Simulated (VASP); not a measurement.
# MgInAu4 (F-43m) in VASP: relaxation of the atoms with LDA

Aim: the relaxation of the atoms of MgInAu4 with LDA.

Everything below comes from runs of VASP 6.6.1. Logs are shortened: lines on timing, memory, paths and dates and some standing lists are left out, and cuts for length are marked.

### Step 1. The cell of the first run

The structure is cubic, space group F-43m (No. 216). Conventional cell: a = 7.642 Å, b = 7.642 Å, c = 7.642 Å, α = 90.00°, β = 90.00°, γ = 90.00°. Within 3.6 Å of Au (site symmetry 3m) lie 6 Au at 2.70 Å and 3 In at 3.17 Å and 3 Mg at 3.17 Å. Mg (site symmetry -43m) has 12 Au at 3.17 Å and 4 In at 3.31 Å within 4.2 Å. In (site symmetry -43m) has 12 Au at 3.17 Å and 4 Mg at 3.31 Å within 4.2 Å.

### Step 2. Relaxation of the atoms, LDA

The input, INCAR:

```
PREC     = Accurate       # precision mode
ENCUT    = 520            # plane-wave cutoff, eV
EDIFF    = 1E-6           # SCF threshold, eV
ISMEAR   = 1              # smearing method
SIGMA    = 0.0811         # smearing width, eV
LREAL    = False          # projectors in reciprocal space
LASPH    = True           # aspherical terms in the spheres
NELM     = 60             # most SCF steps
ALGO     = Normal         # electronic algorithm
ISIF     = 2              # what is computed and relaxed
LWAVE    = False          # write WAVECAR
LCHARG   = False          # write CHGCAR
GGA      = CA             # functional
IBRION   = 2              # ionic algorithm
NSW      = 80             # ionic steps
EDIFFG   = -0.03          # ionic threshold
```

The input, KPOINTS:

```
regular mesh
0
Gamma
  6 6 6
```

The input, POSCAR:

```
MgInAu4
1.0
    0.0000000000      3.8209400000      3.8209400000
    3.8209400000      0.0000000000      3.8209400000
    3.8209400000      3.8209400000      0.0000000000
Au Mg In
4 1 1
Direct
    0.6250000000      0.6250000000      0.6250000000
    0.1250000000      0.6250000000      0.6250000000
    0.6250000000      0.6250000000      0.1250000000
    0.6250000000      0.1250000000      0.6250000000
    0.0000000000      0.0000000000      0.0000000000
    0.2500000000      0.2500000000      0.2500000000
```

Potentials or basis: VASP PAW LDA potentials, release 64 (Au, Mg, In_d).

Started as:

```sh
$ cat potpaw_LDA.64/Au/POTCAR potpaw_LDA.64/Mg/POTCAR potpaw_LDA.64/In_d/POTCAR > POTCAR
$ mpirun -np 1 vasp_std > vasp.out
```

OUTCAR:

```text
PREC = Accurate
   ENCUT = 520
   EDIFF = 1E-6
   ISMEAR = 1
   LREAL = False
   LASPH = True
   NELM = 60
   ISIF = 2
   GGA = CA
   IBRION = 2
   NSW = 80
   EDIFFG = -0.03

 ion  position               nearest neighbor table
   1  0.625  0.625  0.625-   2 2.70   3 2.70   4 2.70   3 2.70   4 2.70   2 2.70   6 3.17   5 3.17
                             6 3.17   5 3.17   6 3.17   5 3.17
   2  0.125  0.625  0.625-   1 2.70   3 2.70   4 2.70   1 2.70   3 2.70   4 2.70   5 3.17   6 3.17
                             6 3.17   5 3.17   5 3.17   6 3.17
   3  0.625  0.625  0.125-   1 2.70   1 2.70   2 2.70   4 2.70   4 2.70   2 2.70   6 3.17   5 3.17
                             6 3.17   5 3.17   6 3.17   5 3.17
   4  0.625  0.125  0.625-   1 2.70   3 2.70   1 2.70   2 2.70   3 2.70   2 2.70   5 3.17   6 3.17
                             6 3.17   5 3.17   6 3.17   5 3.17
   5  0.000  0.000  0.000-   1 3.17   3 3.17   1 3.17   3 3.17   2 3.17   4 3.17   2 3.17   4 3.17
                             4 3.17   1 3.17   3 3.17   2 3.17   6 3.31   6 3.31   6 3.31   6 3.31
   6  0.250  0.250  0.250-   2 3.17   4 3.17   2 3.17   4 3.17   1 3.17   3 3.17   1 3.17   3 3.17
                             1 3.17   3 3.17   2 3.17   4 3.17   5 3.31   5 3.31   5 3.31   5 3.31

  LATTYP: Found a face centered cubic cell.
 ALAT       =     7.6418800000

  Lattice vectors:

 A1 = (   0.0000000000,   3.8209400000,   3.8209400000)
 A2 = (   3.8209400000,   0.0000000000,   3.8209400000)
 A3 = (   3.8209400000,   3.8209400000,   0.0000000000)

Analysis of symmetry for initial positions (statically):
=====================================================================
 Subroutine PRICEL returns:
 Original cell was already a primitive cell.

 Routine SETGRP: Setting up the symmetry group for a
 face centered cubic supercell.

 Subroutine GETGRP returns: Found 24 space group operations
 (whereof 24 operations were pure point group operations)
 out of a pool of 48 trial point group operations.

The static configuration has the point symmetry T_d .

Analysis of symmetry for dynamics (positions and initial velocities):
=====================================================================
 Subroutine PRICEL returns:
 Original cell was already a primitive cell.

 Routine SETGRP: Setting up the symmetry group for a
 face centered cubic supercell.

 Subroutine GETGRP returns: Found 24 space group operations
 (whereof 24 operations were pure point group operations)
 out of a pool of 48 trial point group operations.

The dynamic configuration has the point symmetry T_d .

 Subroutine INISYM returns: Found 24 space group operations
 (whereof 24 operations are pure point group operations),
 and found     1 'primitive' translations

----------------------------------------------------------------------------------------

                                     Primitive cell

  volume of cell :     111.5683

  direct lattice vectors                    reciprocal lattice vectors
     0.000000000  3.820940000  3.820940000    -0.130857852  0.130857852  0.130857852
     3.820940000  0.000000000  3.820940000     0.130857852 -0.130857852  0.130857852
     3.820940000  3.820940000  0.000000000     0.130857852  0.130857852 -0.130857852

  length of vectors
     5.403625169  5.403625169  5.403625169     0.226652448  0.226652448  0.226652448

  position of ions in fractional coordinates (direct lattice)
     0.625000000  0.625000000  0.625000000
     0.125000000  0.625000000  0.625000000
     0.625000000  0.625000000  0.125000000
     0.625000000  0.125000000  0.625000000
     0.000000000  0.000000000  0.000000000
     0.250000000  0.250000000  0.250000000

  ion indices of the primitive-cell ions
   primitive index   ion index
                 1           1
                 2           2
                 3           3
                 4           4
                 5           5
                 6           6

----------------------------------------------------------------------------------------

 KPOINTS: regular mesh

Automatic generation of k-mesh.
 Grid dimensions read from file:
 generate k-points for:    6    6    6

 Generating k-lattice:

  Cartesian coordinates                     Fractional coordinates (reciprocal lattice)
    -0.021809642  0.021809642  0.021809642     0.166666667  0.000000000  0.000000000
     0.021809642 -0.021809642  0.021809642     0.000000000  0.166666667  0.000000000
     0.021809642  0.021809642 -0.021809642     0.000000000  0.000000000  0.166666667

  Length of vectors
     0.037775408  0.037775408  0.037775408

  Shift w.r.t. Gamma in fractional coordinates (k-lattice)
     0.000000000  0.000000000  0.000000000

 Subroutine IBZKPT returns following result:
 ===========================================

 Found     16 irreducible k-points:

 Following reciprocal coordinates:
            Coordinates               Weight
  0.000000  0.000000  0.000000      1.000000
  0.166667  0.000000  0.000000      8.000000
  0.333333  0.000000  0.000000      8.000000
  0.500000  0.000000  0.000000      4.000000
  0.166667  0.166667  0.000000      6.000000
  0.333333  0.166667  0.000000     24.000000
[... 8 lines left out ...]
 -0.333333  0.333333  0.166667     24.000000
 -0.333333  0.500000  0.166667     12.000000
   k-points           NKPTS =     16   k-points in BZ     NKDIM =     16   number of bands    NBANDS=     35
   number of dos      NEDOS =    301   number of ions     NIONS =      6
   total plane-waves  NPLWV =  64000
   dimension x,y,z NGX =    40 NGY =   40 NGZ =   40
   dimension x,y,z NGXF=    80 NGYF=   80 NGZF=   80
   ions per type =               4   1   1
   NGX,Y,Z   is equivalent  to a cutoff of  12.31, 12.31, 12.31 a.u.
   NGXF,Y,Z  is equivalent  to a cutoff of  24.61, 24.61, 24.61 a.u.
 SYSTEM =  unknown system
   PREC   = accura    normal or accurate (medium, high low for compatibility)
   ISTART =      0    job   : 0-new  1-cont  2-samecut
   ICHARG =      2    charge: 1-file 2-atom 10-const
   ISPIN  =      1    spin polarized calculation?
   LNONCOLLINEAR =      F non collinear calculations
   LSORBIT =      F    spin-orbit coupling
   LASPH  =      T    aspherical Exc in radial PAW
   ENCUT  =  520.0 eV  38.22 Ry    6.18 a.u.  10.05 10.05 10.05*2*pi/ulx,y,z
   NELM   =     60;   NELMIN=  2; NELMDL= -5     # of ELM steps
   EDIFF  = 0.1E-05   stopping-criterion for ELM
   LREAL  =      F    real-space projection
   EDIFFG = -.3E-01   stopping-criterion for IOM
   NSW    =     80    number of steps for IOM
   IBRION =      2    ionic relax: 0-MD 1-quasi-New 2-CG
   NFREE  =      1    steps in history (QN), initial steepest desc. (CG)
   ISIF   =      2    stress and relaxation
   ISYM   =      2    0-nonsym 1-usesym 2-fastsym
   POTIM  = 0.5000    time-step for ionic-motion
   TEBEG  =    0.0;   TEEND  =   0.0 temperature during run
   PSTRESS=    0.0 pullay stress
   NELECT =      59.0000    total number of electrons
   NUPDOWN=      -1.0000    fix difference up-down
   EMIN   =  10.00;   EMAX   =-10.00  energy-range for DOS
   EFERMI =   0.00;   METHOD = LEGACY
   ISMEAR =     1;   SIGMA  =   0.08  broadening in eV -4-tet -1-fermi 0-gaus
   EFERMI_NEDOS =   21; number of points for ismear=-14 and -15
   IALGO  =     38    algorithm
   IMIX   =      4    mixing-type and parameters
     AMIX     =   0.40;   BMIX     =  1.00
     AMIX_MAG =   1.60;   BMIX_MAG =  1.00
  volume/ion in A,a.u.               =      18.59       125.48
  Fermi-wavevector in a.u.,A,eV,Ry     =   1.323870  2.501751 23.845997  1.752631
  Thomas-Fermi vector in A             =   2.453446
   LORBIT       =      0    0 simple, 1 ext, 2 COOP (PROOUT), +10 PAW based schemes
   GGA     = CA    functional components
   LHFCALC =     F    Hartree Fock is set to
   AEXX    =    0.0000 exact exchange contribution
   IVDW    =     0    specifies the selected vdW correction
   LEPSILON=     F    determine dielectric tensor
   LRPA    =     F    only Hartree local field effects (RPA)
 conjugate gradient relaxation of ions
 non-spin polarized calculation
 Methfessel and Paxton  Order N= 1 SIGMA  =   0.08
  energy-cutoff  :      520.00
  volume of cell :      111.57
 maximum number of plane-waves:      3024
   NGX = 21   NGY = 21   NGZ = 21

--------------------------------------- Ionic step        1  -------------------------------------------

 number of electron      58.9999997 magnetization

 Free energy of the ion-electron system (eV)
  ---------------------------------------------------
  ext. energy  EPLUGINS =         0.00000000
  ---------------------------------------------------
  free energy    TOTEN  =       -24.17135651 eV

  energy without entropy =      -24.17124674  energy(sigma->0) =      -24.17131992

------------------------ aborting loop because EDIFF is reached ----------------------------------------

  FORCE on cell =-STRESS in cart. coord.  units (eV):
  Direction    XX          YY          ZZ          XY          YZ          ZX
  --------------------------------------------------------------------------------------
  -------------------------------------------------------------------------------------
  Total        0.6600792      0.6600792      0.6600792     -0.0000000     -0.0000000      0.0000000
  in kB        9.4790748      9.4790748      9.4790748     -0.0000000     -0.0000000      0.0000000
  external PRESSURE =       9.4790748 kB  Pullay stress =       0.0000000 kB
[... 65 lines left out ...]
  energy  without entropy=      -24.1711819049  energy(sigma->0) =      -24.17124996

--------------------------------------- Ionic step        3  -------------------------------------------

 number of electron      58.9999997 magnetization

 Free energy of the ion-electron system (eV)
  ---------------------------------------------------
  ext. energy  EPLUGINS =         0.00000000
  ---------------------------------------------------
  free energy    TOTEN  =       -24.17192093 eV

  energy without entropy =      -24.17181426  energy(sigma->0) =      -24.17188537

 E-fermi :   8.1717     XC(G=0): -11.8513

 val. band max:        8.1563530127   @ k =   0.1667   0.0000   0.0000
 cond. band min:       8.2136041899   @ k =   0.3333   0.0000   0.0000
 fundamental gap:      0.0572511772
 Fermi energy:         8.1717326361

 k-point     1 :       0.0000    0.0000    0.0000
  band No.  band energies     occupation
      1      -6.3379      2.00000
      2      -6.3379      2.00000
      3      -6.3379      2.00000
      4      -6.3293      2.00000
      5      -6.3293      2.00000
      6      -1.9061      2.00000
[... 630 lines left out ...]
  FREE ENERGIE OF THE ION-ELECTRON SYSTEM (eV)
  ---------------------------------------------------
  free  energy   TOTEN  =       -24.1719209271 eV

  energy  without entropy=      -24.1718142598  energy(sigma->0) =      -24.17188537

 reached required accuracy - stopping structural energy minimisation
```

It took 2.6 min on 1 thread of Intel Xeon 8481C, shared host; peak memory 0.24 GiB.

What came out:

| Item | Value |
| --- | --- |
| Free energy | -24.1719 eV |
| Energy gained by relaxing | 0.1 meV/atom |
| Ionic steps | 3 |
| Pressure after relaxing | 0.9 GPa |
| Band gap on the k mesh | zero (an odd number of electrons rules out a gap without spin polarisation) |

Step by step:
```tsv
step	energy change (eV)	largest force (eV/Å)	pressure (GPa)
1	0.0000	0.1098	0.95
2	0.0001	0.1172	0.95
3	-0.0006	0.0002	0.94
```

Final structure:
```
CELL_PARAMETERS angstrom
0.00000 3.82094 3.82094
3.82094 0.00000 3.82094
3.82094 3.82094 0.00000
ATOMIC_POSITIONS crystal
Au 0.62519 0.62519 0.62519
Au 0.12442 0.62519 0.62519
Au 0.62519 0.62519 0.12442
Au 0.62519 0.12442 0.62519
Mg 0.00000 0.00000 0.00000
In 0.25000 0.25000 0.25000
```

Caveat: spin-orbit coupling is left out, which moves the levels of the heavy elements.

The gap in the log of VASP goes by the Fermi energy; the results here count the filled bands.